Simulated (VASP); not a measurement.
# H14SO6 in VASP: a series of runs, part 2 of 2

VASP 6.6.1. Earlier steps stand in the parts before.

## (3) Single point, LDA

Contents of INCAR:

```
SYSTEM = H14SO6
PREC = Accurate ; ENCUT = 520
EDIFF = 1E-6 ; ISMEAR = -1
SIGMA = 0.02 ; LREAL = Auto
LASPH = .TRUE. ; NELM = 80
ALGO = Normal ; ISIF = 2
LWAVE = .FALSE. ; LCHARG = .FALSE.
GGA = CA ; NBANDS = 44
```

Contents of KPOINTS:

```
regular mesh
0
G
  1 1 1
  0 0 0
```

Contents of POSCAR:

```
H14SO6
1.0
    6.2144650000      0.0000000000      0.0000000000
    0.0000000000      6.2144650000      0.0000000000
    0.0000000000      0.0000000000      6.2144650000
O H S
6 14 1
Direct
    0.4177994405      0.7196757887      0.4100594339
    0.3719386946      0.4154339915      0.9478370222
    0.6106559454      0.7790212030      0.8684255201
    0.0810045595      0.5198194857      0.1989229966
    0.7115817693      0.0354012775      0.4464422923
    0.9769143442      0.8809446992      0.1273963245
    0.5091508279      0.8504674175      0.3739662224
    0.5382120585      0.6172534563      0.4051032551
    0.2941685246      0.3129794761      0.8458330685
    0.4335369175      0.5298927583      0.8506444239
    0.7518909512      0.8450124025      0.9188079746
    0.6367563419      0.7739362922      0.7179379078
    0.2405355891      0.5991666217      0.2152880417
    0.1299226884      0.4251210683      0.0813746638
    0.6935593008      0.1859693473      0.4539087436
    0.7850233286      0.0206614729      0.3083612185
    1.1271605842      0.9360258687      0.1467061123
    1.0350850797      0.7119840566      0.1067831261
    0.7297007868      0.5375040329      0.7328064443
    0.9918633382      0.6125386497      0.5584873356
    0.8804458630      0.4442216667      0.5967850813
```

Potentials or basis: VASP PAW LDA potentials, release 64 (O, H, S).

Run with:

```bash
$ cat potpaw_LDA.64/O/POTCAR potpaw_LDA.64/H/POTCAR potpaw_LDA.64/S/POTCAR > POTCAR
$ mpirun -np 1 vasp_gam > vasp.out
```

OUTCAR:

```text
SYSTEM = H14SO6
   PREC = Accurate
   ENCUT = 520
   EDIFF = 1E-6
   ISMEAR = -1
   LREAL = Auto
   LASPH = .TRUE.
   NELM = 80
   ISIF = 2
   GGA = CA

 ion  position               nearest neighbor table
   1  0.418  0.720  0.410-   8 0.98   7 1.02
   2  0.372  0.415  0.948-  10 1.01   9 1.02
   3  0.611  0.779  0.868-  12 0.95  11 1.02
   4  0.081  0.520  0.199-  14 0.99  13 1.11  18 1.35
   5  0.712  0.035  0.446-  15 0.94  16 0.98
   6  0.977  0.881  0.127-  17 1.00  18 1.12
   7  0.509  0.850  0.374-   1 1.02
   8  0.538  0.617  0.405-   1 0.98
   9  0.294  0.313  0.846-   2 1.02
  10  0.434  0.530  0.851-   2 1.01
  11  0.752  0.845  0.919-   3 1.02
  12  0.637  0.774  0.718-   3 0.95
  13  0.241  0.599  0.215-   4 1.11
  14  0.130  0.425  0.081-   4 0.99
  15  0.694  0.186  0.454-   5 0.94
  16  0.785  0.021  0.308-   5 0.98
  17  0.127  0.936  0.147-   6 1.00
  18  0.035  0.712  0.107-   6 1.12   4 1.35
  19  0.730  0.538  0.733-  21 1.39
  20  0.992  0.613  0.558-  21 1.28
  21  0.880  0.444  0.597-  20 1.28  19 1.39
[... 202 lines left out ...]
 fundamental gap:      3.7424643552
 Fermi energy:        -2.6019727962

 k-point     1 :       0.0000    0.0000    0.0000
  band No.  band energies     occupation
      1     -22.4472      2.00000
      2     -22.1900      2.00000
      3     -21.9998      2.00000
      4     -21.8224      2.00000
      5     -21.5597      2.00000
      6     -20.4110      2.00000
[... 32 lines left out ...]
     39       5.8406      0.00000
     40       6.6479      0.00000
 [bands above 40 left out]

------------------------ aborting loop because EDIFF is reached ----------------------------------------

  FORCE on cell =-STRESS in cart. coord.  units (eV):
  Direction    XX          YY          ZZ          XY          YZ          ZX
  --------------------------------------------------------------------------------------
  -------------------------------------------------------------------------------------
  Total       -5.2624008      5.2470333      1.4930614     -2.9042108      0.1314419     -2.9050674
  in kB      -35.1304138     35.0278242      9.9672880    -19.3877531      0.8774720    -19.3934715
  external PRESSURE =       3.2882328 kB  Pullay stress =       0.0000000 kB

 VOLUME and BASIS-vectors are now :
 -----------------------------------------------------------------------------
  energy-cutoff  :      520.00
  volume of cell :      240.00
      direct lattice vectors                 reciprocal lattice vectors
     6.214465000  0.000000000  0.000000000     0.160914898  0.000000000  0.000000000
     0.000000000  6.214465000  0.000000000     0.000000000  0.160914898  0.000000000
     0.000000000  0.000000000  6.214465000     0.000000000  0.000000000  0.160914898

 POSITION                                       TOTAL-FORCE (eV/Angst)
 -----------------------------------------------------------------------------------
      2.59640      4.47240      2.54830         0.541590      0.195056     -0.767884
      2.31140      2.58170      5.89030        -0.269558     -1.084635     -2.317188
      3.79490      4.84120      5.39680         0.824878      0.414665      1.444470
      0.50340      3.23040      1.23620         3.061642      0.923197     -0.098186
      4.42210      0.22000      2.77440        -0.575168     -2.083633     -0.178277
      6.07100      5.47460      0.79170         1.401223     -0.157395     -0.847239
[... 13 lines left out ...]
      6.16390      3.80660      3.47070         0.881900      2.072739     -0.395107
      5.47150      2.76060      3.70870        -1.515755     -1.875358      0.693842
 -----------------------------------------------------------------------------------
    total drift:                               -0.003808     -0.004837      0.000643

  FREE ENERGIE OF THE ION-ELECTRON SYSTEM (eV)
  ---------------------------------------------------
  free  energy   TOTEN  =      -102.7450765740 eV

  energy  without entropy=     -102.7450765740  energy(sigma->0) =     -102.74507657
```

OSZICAR:

```text
N       E                     dE             d eps       ncg     rms          rms(c)
DAV:   1     0.400020021286E+03    0.40002E+03   -0.29843E+04    88   0.115E+03
DAV:   2    -0.748842368073E+02   -0.47490E+03   -0.46354E+03   116   0.275E+02
DAV:   3    -0.112430772427E+03   -0.37547E+02   -0.37287E+02   112   0.817E+01
DAV:   4    -0.112985455449E+03   -0.55468E+00   -0.55384E+00    96   0.112E+01
DAV:   5    -0.112993298316E+03   -0.78429E-02   -0.78410E-02   120   0.129E+00    0.211E+01
DAV:   6    -0.103425474850E+03    0.95678E+01   -0.29824E+01   104   0.257E+01    0.888E+00
DAV:   7    -0.102995915895E+03    0.42956E+00   -0.11496E+00   112   0.497E+00    0.587E+00
DAV:   8    -0.102746661641E+03    0.24925E+00   -0.42171E-01   112   0.349E+00    0.705E-01
DAV:   9    -0.102740075270E+03    0.65864E-02   -0.41014E-02   112   0.112E+00    0.361E-01
DAV:  10    -0.102743393506E+03   -0.33182E-02   -0.97037E-03   104   0.438E-01    0.168E-01
DAV:  11    -0.102744155847E+03   -0.76234E-03   -0.88940E-04   112   0.218E-01    0.829E-02
DAV:  12    -0.102744860344E+03   -0.70450E-03   -0.34348E-04    96   0.867E-02    0.358E-02
DAV:  13    -0.102745049572E+03   -0.18923E-03   -0.12834E-04   104   0.551E-02    0.288E-02
DAV:  14    -0.102745068866E+03   -0.19293E-04   -0.18607E-05    96   0.286E-02    0.994E-03
DAV:  15    -0.102745075735E+03   -0.68691E-05   -0.14320E-05   104   0.212E-02    0.696E-03
DAV:  16    -0.102745076574E+03   -0.83933E-06   -0.14199E-06    72   0.933E-03
   1 F= -.10274508E+03 E0= -.10274508E+03  d E =-.108023E-11
```

stdout:

```text
POSCAR found type information on POSCAR O H S
 POSCAR found :  3 types and      21 ions
 scaLAPACK will be used
 LDA part: xc-table for (Slater(with rela. corr.)+CA(PZ))
 , standard interpolation
 POSCAR, INCAR and KPOINTS ok, starting setup
 FFT: planning ... GRIDC
 FFT: planning ... GRID_SOFT
 FFT: planning ... GRID
 WAVECAR not read
 entering main loop
```

Run time: 29 s. Hardware: 1 thread of Intel Xeon 8259CL, shared host; peak memory 0.24 GiB.

What came out:

```yaml
Free_energy: -102.7451 eV
Pressure: 0.3 GPa
Largest_force: 3.199 eV/Å
```

Forces on the atoms (eV/Å):
```
O    0.542  0.195 -0.768
O   -0.270 -1.085 -2.317
O    0.825  0.415  1.444
O    3.062  0.923 -0.098
O   -0.575 -2.084 -0.178
O    1.401 -0.157 -0.847
H   -0.527  0.263  0.570
H    0.013 -0.676  0.035
H    0.909  0.932  0.831
H   -0.264 -0.247  0.961
H   -0.621 -0.406  0.480
H   -0.280  0.741 -1.947
H   -2.136 -1.324  0.944
H   -0.011 -0.020  0.008
H   -0.374  2.108  0.429
H    1.038 -0.810 -0.717
H   -1.140  0.424 -0.110
H   -1.856  0.888  0.824
H    0.898 -0.278  0.156
H    0.882  2.073 -0.395
S   -1.516 -1.875  0.694
```

Stress tensor (GPa, compression positive):
```
-3.51 -1.94 -1.94
-1.94  3.50  0.09
-1.94  0.09  1.00
```

Caveat: the k points lie up to 1.01 Å⁻¹ apart.

## (4) Single point, LDA

Contents of INCAR:

```
SYSTEM = H14SO6
PREC = Accurate
ENCUT = 520
EDIFF = 1E-7
ISMEAR = -1
SIGMA = 0.02
LREAL = Auto
LASPH = .TRUE.
NELM = 60
ALGO = Normal
ISIF = 2
LWAVE = .FALSE.
LCHARG = .FALSE.
GGA = CA
NBANDS = 44
```

KPOINTS is that of step 3.

Contents of POSCAR:

```
H14SO6
1.0
    6.2144650000      0.0000000000      0.0000000000
    0.0000000000      6.2144650000      0.0000000000
    0.0000000000      0.0000000000      6.2144650000
O H S
6 14 1
Direct
    0.4451388816      0.5922955556      0.3532564750
    0.3295698021      0.4616809331      0.8459618004
    0.7101818097      0.7969149396      0.9258721386
    0.0746162381      0.4466514817      0.1734340768
    0.6779344642     -0.0310083008      0.4803953357
    1.0055411045      0.9167321724      0.1817694685
    0.5239389070      0.7329673592      0.3730811904
    0.4735564526      0.5931162216      0.1970885668
    0.3552196368      0.4667980269      0.6976143562
    0.3568126943      0.6298048183      0.8749586650
    0.8190729210      0.8782091459      1.0231612858
    0.6935432093      0.8870433738      0.8102065101
    0.1418142994      0.4833883528      0.3196252614
    0.2144351927      0.4152087106      0.1360857290
    0.7347535146      0.1020522281      0.5210102559
    0.7647319600     -0.0881652725      0.3709088393
    1.1142552094      1.0108673876      0.1338007375
    1.0412481203      0.7590355727      0.2005804200
    0.7972367694      0.5073163981      0.8053629717
    0.7185011099      0.5699122933      0.5156678813
    0.9005924082      0.4700806908      0.6317197056
```

Run with:

```bash
$ cat potpaw_LDA.64/O/POTCAR potpaw_LDA.64/H/POTCAR potpaw_LDA.64/S/POTCAR > POTCAR
$ mpirun -np 1 vasp_gam > vasp.out
```

Run time: 39 s. Hardware: 1 thread of Intel Xeon 8259CL, shared host; peak memory 0.24 GiB.

The run converged. Its results:

```yaml
Free_energy: -101.9743 eV
Pressure: 2.3 GPa
Largest_force: 4.518 eV/Å
```

Forces on the atoms (eV/Å):
```
O    0.910  1.496 -0.664
O    0.538  3.422  2.864
O    0.349 -1.423  3.850
O   -1.644  1.457  3.443
O   -2.917 -2.002  0.990
O   -1.973 -2.008  1.015
H   -0.912 -0.069  1.026
H   -0.014 -0.765 -0.281
H    0.445 -0.502 -2.649
H   -0.416 -2.914 -0.217
H   -0.499 -0.781 -0.537
H   -0.591  1.996 -3.375
H   -1.709 -0.004 -0.124
H    3.109 -1.198 -3.052
H    1.090  2.672  0.568
H    2.014 -0.216 -1.585
H    1.442  0.729 -0.390
H    0.561  0.833 -0.580
H   -0.893  0.643  2.147
H    1.682 -1.228  0.853
S   -0.574 -0.136 -3.302
```

Stress tensor (GPa, compression positive):
```
 2.57 -1.47 -3.72
-1.47 -1.61  0.80
-3.72  0.80  5.96
```

Levels at points of the mesh, in eV from the Fermi level:
```
           k point  band 24  band 25  band 26  band 27  band 28  band 29  band 30  band 31  band 32  band 33
(0.00, 0.00, 0.00)    -2.77    -2.54    -2.11    -1.65    -0.56     2.32     5.00     5.22     5.49     6.23
```

Caveat: the k points lie up to 1.01 Å⁻¹ apart; the atoms stand as in a frame of molecular dynamics.

## (5) Single point, LDA

Contents of INCAR:

```
SYSTEM = H14SO6
PREC = Accurate ; ENCUT = 520
EDIFF = 1E-7 ; ISMEAR = -1
SIGMA = 0.02 ; LREAL = Auto
LASPH = .TRUE. ; NELM = 100
ALGO = Normal ; ISIF = 2
LWAVE = .FALSE. ; LCHARG = .FALSE.
GGA = CA ; NBANDS = 44
```

KPOINTS is that of step 4.

Contents of POSCAR:

```
H14SO6
1.0
    6.2144650000      0.0000000000      0.0000000000
    0.0000000000      6.2144650000      0.0000000000
    0.0000000000      0.0000000000      6.2144650000
O H S
6 14 1
Direct
    0.5190470942      0.5581655058      0.3524197175
    0.4103168978      0.5282514263      0.8258957127
    0.6881525602      0.8186384508      0.9029417657
    0.1342352077      0.4821493081      0.0804896319
    0.6618751574     -0.0513962183      0.5033096172
    1.0273933476      0.8309967149      0.2870560861
    0.6235613202      0.6798493515      0.3792925055
    0.4091100360      0.6107203114      0.2474871127
    0.3915220377      0.5580045909      0.6606522042
    0.5038406363      0.6395884441      0.8947190144
    0.8140523762      0.8627934987      0.9744845292
    0.7235699292      0.8158546230      0.7519070427
    0.2093824649      0.3989884890      0.2013206286
    0.2865411584      0.4807332570     -0.0234613921
    0.6422113569      0.1071371389      0.5106795195
    0.8149213166     -0.0713174827      0.4735242696
    1.1494151146      0.9000613890      0.2045872010
    1.0054606471      0.6774195365      0.2858492243
    1.0170465197      0.4495640413      0.8581430582
    0.6953615476      0.4486146434      0.6165937052
    0.9226860237      0.4358380005      0.6469905294
```

Run with:

```bash
$ cat potpaw_LDA.64/O/POTCAR potpaw_LDA.64/H/POTCAR potpaw_LDA.64/S/POTCAR > POTCAR
$ mpirun -np 1 vasp_gam > vasp.out
```

Wall time 38 s (1 thread of Intel Xeon 8259CL, shared host); peak memory 0.24 GiB.

The run converged. Its results:

```yaml
Free_energy: -102.4069 eV
Pressure: -0.8 GPa
Largest_force: 3.507 eV/Å
```

Forces in eV/Å, atoms in the order of the input:
```
O   -0.024  0.546  0.023
O    0.408  0.046 -2.283
O   -1.863 -0.658  0.493
O    2.673 -1.380  1.804
O   -0.471  0.580  0.109
O    0.023  2.946  0.200
H   -1.138 -0.284 -0.324
H    0.605  0.042  0.735
H    0.141 -0.278  2.019
H    0.929  0.521 -0.536
H    1.623  0.357  1.500
H   -0.096  0.377 -1.141
H   -1.621  0.378 -0.986
H   -1.876  0.448 -0.600
H    0.125 -0.834  0.065
H    1.053  0.175 -0.745
H   -1.223 -1.572  0.750
H    0.944 -0.951 -0.805
H   -1.537 -0.100  0.079
H    1.408 -0.048  1.179
S   -0.085 -0.311 -1.536
```

Stress tensor (GPa, compression positive):
```
-1.77  0.33 -2.22
 0.33  0.14  1.64
-2.22  1.64 -0.88
```

Levels at points of the mesh, in eV from the Fermi level:
```csv
k point,band 26,band 27,band 28,band 29,band 30,band 31
"(0.00, 0.00, 0.00)",-1.97,-1.37,-0.50,2.45,4.64,5.46
```

Caveat: the k points lie up to 1.01 Å⁻¹ apart; the atoms stand as in a frame of molecular dynamics.

## (6) Single point, LDA

Contents of INCAR:

```
SYSTEM = H14SO6
PREC = Accurate
ENCUT = 520
EDIFF = 1E-6
ISMEAR = -1
SIGMA = 0.02
LREAL = Auto
LASPH = .True.
NELM = 100
ALGO = Normal
ISIF = 2
LWAVE = .False.
LCHARG = .False.
GGA = CA
NBANDS = 44
```

Contents of KPOINTS:

```
regular mesh
0
Gamma
  1 1 1
  0 0 0
```

Contents of POSCAR:

```
H14SO6
1.0
    6.2144650000      0.0000000000      0.0000000000
    0.0000000000      6.2144650000      0.0000000000
    0.0000000000      0.0000000000      6.2144650000
O H S
6 14 1
Direct
    0.4672164056      0.5488485332      0.3542058729
    0.4952316893      0.5853762150      0.7692858516
    0.7447946042      0.9031831380      0.9797142634
    0.2235268845      0.4325070622      0.0761288381
    0.6914030411     -0.0974822451      0.4921582147
    1.0615877634      0.8071008526      0.2859618648
    0.4425642433      0.6979361860      0.3254342892
    0.3727915436      0.4974201319      0.2490158043
    0.4834366273      0.5534506993      0.6069066283
    0.4491939370      0.7208504674      0.7271100569
    0.6544408891      0.8576120390      0.8562603539
    0.8558902496      1.0022262576      0.9144149979
    0.1190931158      0.3501990920      0.0199856303
    0.3048693653      0.4857698933     -0.0543570525
    0.6797528025      0.0531340992      0.5286376221
    0.8010182695     -0.0830320872      0.3768787820
    1.0441284970      0.8048158611      0.1368259376
    1.0196855240      0.6716587832      0.3687847626
    0.7891749330      0.2399884785      0.6556638423
    0.8158063486      0.3666928690      0.5003809660
    0.9643790737      0.3709410223      0.6610062169
```

Potentials or basis: VASP PAW LDA potentials, release 64 (O, H, S).

Run with:

```bash
$ cat potpaw_LDA.64/O/POTCAR potpaw_LDA.64/H/POTCAR potpaw_LDA.64/S/POTCAR > POTCAR
$ mpirun -np 1 vasp_gam > vasp.out
```

It took 38 s on 1 thread of Intel Xeon 8259CL, shared host; peak memory 0.24 GiB.

It converged, with:

```
Free energy   : -101.2049 eV
Pressure      : 3.7 GPa
Largest force : 5.076 eV/Å
```

Forces on the atoms (eV/Å):
```
O    2.304  0.574  2.693
O    0.011 -2.250 -0.180
O    0.947  1.018 -0.723
O    3.329  2.748  0.466
O   -0.212  0.313 -0.052
O    0.149 -0.113  4.053
H    0.494  1.795  0.296
H   -2.171 -2.367 -1.783
H    0.399 -1.462 -0.177
H   -1.171  3.591  0.185
H    0.800 -0.280  0.376
H   -1.147 -0.788  0.339
H   -3.820 -2.972 -1.530
H    0.454  0.093  0.042
H   -0.618  0.397  0.244
H    0.477 -0.839 -0.231
H   -0.793 -1.057 -2.258
H    0.413  1.211 -1.688
H    0.063 -0.763  1.790
H    0.397  1.431 -1.410
S   -0.304 -0.282 -0.452
```

Stress tensor (GPa, compression positive):
```
1.50 0.93 2.84
0.93 5.02 3.02
2.84 3.02 4.45
```

Levels at points of the mesh, in eV from the Fermi level:
```
           k point  band 25  band 26  band 27  band 28  band 29  band 30  band 31  band 32
(0.00, 0.00, 0.00)    -1.32    -1.12    -1.03    -0.51     3.08     4.20     5.18     6.35
```

Caveat: the k points lie up to 1.01 Å⁻¹ apart; the atoms stand as in a frame of molecular dynamics.

## (7) Overview

| cell | pressure (GPa) | largest force (eV/Å) |
| --- | --- | --- |
| as given, atomic positions A | -3.3 | 3.54 |
| as given, atomic positions B | 0.3 | 3.20 |
| as given, atomic positions C | 2.3 | 4.52 |
| as given, atomic positions D | -0.8 | 3.51 |
| as given, atomic positions E | 3.7 | 5.08 |

Alike in all rows: task single point; level LDA; potentials or basis VASP PAW LDA potentials, release 64 (O, H, S); no spin polarisation; k mesh 1 × 1 × 1; cutoff (eV) 520; smearing fermi-dirac 0.02 eV.

Caveats: all runs use coarse meshes; the atoms stand as in a frame of molecular dynamics (at least some runs).

Absolute energies hang on the potentials; compare differences alone.
